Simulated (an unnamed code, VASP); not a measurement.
**Two plane-wave programs on Be2H**

```
CELL_PARAMETERS angstrom
4.01150 0.00000 0.00000
0.00000 4.01150 0.00000
0.00000 0.00000 3.47790
ATOMIC_POSITIONS crystal
Be 0.25000 0.75000 0.00000
Be 0.75000 0.25000 0.00000
Be 0.75000 0.75000 0.00000
Be 0.25000 0.25000 0.00000
H 0.50000 0.00000 0.25308
H 0.00000 0.50000 0.74692
```

Alike in both runs: functional PBE; k mesh 10 × 10 × 10; occupations gaussian, width 0.1 eV; no spin polarisation.

The unnamed code relaxed the structure, and its values are those at the end. VASP's run is a single point on that final structure, the one shown.

|  | VASP | unnamed code |
| --- | --- | --- |
| version | VASP 6.6.1 | unnamed code |
| potentials or method | VASP PAW PBE potentials, release 64 (Be, H) | scalar-relativistic, plane waves, PAW |
| plane-wave cutoff (eV) | 520 | 420 |
| valence electrons in the cell | 10 | 10 |

```tsv
	VASP	unnamed code	unnamed code less VASP
gap on the k mesh at the Fermi level (eV)	none	none	-
pressure (GPa)	0.0	0.0	-0.01
```

A gap of «none» marks a metal or a gap that the smearing closes. The functional is the same, so the differences come from potentials, cutoffs and numerics.

How long it took:

- unnamed code: 98 s of wall time on 1 thread of an Arm Neoverse N1, started by `dft run input.yaml --threads 1 --pin off --max-ram 2560MiB --backend cpu --events-out ev --progress --plain --runs-dir out`.

Each time is that of a single run on a shared host, so it is rough. The unnamed code's time covers its whole relaxation, of 10 steps. The unnamed code was a development build. These times show the scale of the cost.
